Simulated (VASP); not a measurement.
Runs of VASP 6.6.1 on SbPt. The structure is that of space group P6_3/mmc (No. 194), or close to it. The cells are those of the table. 

```tsv
level	potentials or basis	cell	gap on the mesh (eV)	pressure (GPa)
LDA	VASP PAW LDA potentials, release 64 (Sb, Pt)	a = 4.054, b = 4.054, c = 5.440 Å, angles 90.0, 90.0, 120.0°, 4 atoms	none	(a)
r2SCAN	VASP PAW PBE potentials, release 64 (Sb, Pt)	a = 4.108, b = 4.108, c = 5.531 Å, angles 90.0, 90.0, 120.0°, 4 atoms	none	5.0
LDA	VASP PAW LDA potentials, release 64 (Sb, Pt)	a = 4.174, b = 4.174, c = 5.559 Å, angles 90.0, 90.0, 120.0°, 4 atoms	none	-5.2
r2SCAN+rVV10	VASP PAW PBE potentials, release 64 (Sb, Pt)	a = 4.080, b = 4.080, c = 5.502 Å, angles 90.0, 90.0, 120.0°, 4 atoms	none	(b)
r2SCAN	VASP PAW PBE potentials, release 64 (Sb, Pt)	a = 4.126, b = 4.126, c = 5.551 Å, angles 90.0, 90.0, 120.0°, 4 atoms	none	2.9
```

Alike in all rows: task single point; no spin polarisation; k mesh 6 × 6 × 4; cutoff (eV) 520; smearing gaussian 0.05 eV.

Q: Fill in the values left out.

A: (a) 7.4; (b) 7.2.

Caveats: spin-orbit coupling is left out, which moves the levels of the heavy elements; the cell stands under pressure (at least some runs); the PAW data sets were made with another functional, which shifts forces and pressure a little (at least some runs); the cell stands under tension (at least some runs).

A k mesh can miss the band edges, and the runs leave out spin-orbit coupling on Pt, Sb.

A gap of «none» marks levels without a gap at the run's occupations.

Run times: 5 timed runs behind this (inputs of 4 atoms) took 16 s to 1.7 min of wall time each (median 71 s), on one MPI rank of AMD EPYC 9R45 (Zen 5). For example: LDA single point (2 runs), 16 to 18 s each; r2SCAN single point (2 runs), 71 to 72 s each. Launch command: `mpirun -np 1 vasp_std > vasp.out`. Each time covers all that its run computed. The hosts were shared with other jobs, which can slow a run.
